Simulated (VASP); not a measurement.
A run of VASP 6.6.1 is set up as follows.

INCAR

```
SYSTEM = TiTe2
PREC = Accurate
ENCUT = 500
EDIFF = 1E-6
ISMEAR = 0
SIGMA = 0.05
LREAL = .False.
LASPH = .True.
NELM = 120
ALGO = Normal
ISIF = 2
LWAVE = .False.
LCHARG = .False.
GGA = B5
ALDAX = 1.0
AGGAX = 1.0
AGGAC = 1.0
ALDAC = 0.0
IVDW = 12
VDW_S6 = 1.0
VDW_S8 = 2.6996
VDW_A1 = 0.4298
VDW_A2 = 4.2359
NBANDS = 19
GGA_COMPAT = .False.
```

File KPOINTS:

```
Automatic mesh
0
Gamma
  8 8 4
  0 0 0
```

POSCAR

```
TiTe2
1.0
    3.7442576574      0.0000000000      0.0000000000
   -1.8721288287      3.2426222496      0.0000000000
    0.0000000000      0.0000000000      6.2736865184
Ti Te
1 2
Direct
    0.0000000000      0.0000000000      0.0000000000
    0.3333333333      0.6666666667      0.2711609509
    0.6666666667      0.3333333333      0.7288390491
```

Potentials or basis: VASP PAW PBE potentials, release 64 (Ti_sv, Te).

Launch:

```sh
$ cat potpaw_PBE.64/Ti_sv/POTCAR potpaw_PBE.64/Te/POTCAR > POTCAR
$ mpirun -np 1 vasp_std > vasp.out
```

**Question.** What does it give for the pressure?

**Answer.** 0.3 GPa.

**Question.** What does it give for the dispersion energy per atom?

**Answer.** -1.219 eV.

Forces in eV/Å, atoms in the order of the input:
```
Ti   0.000  0.000  0.000
Te   0.000  0.000  0.029
Te   0.000  0.000 -0.029
```

Caveat: the dispersion term is far too large for a dense solid, which distorts pressure and volume; the PAW data sets were made with another functional, which shifts forces and pressure a little.

The BLYP+D3(BJ) single point behind this (3 atoms in its input) took 56 s on one MPI rank of Intel Xeon 8481C. The host was shared with other jobs, which can slow a run.
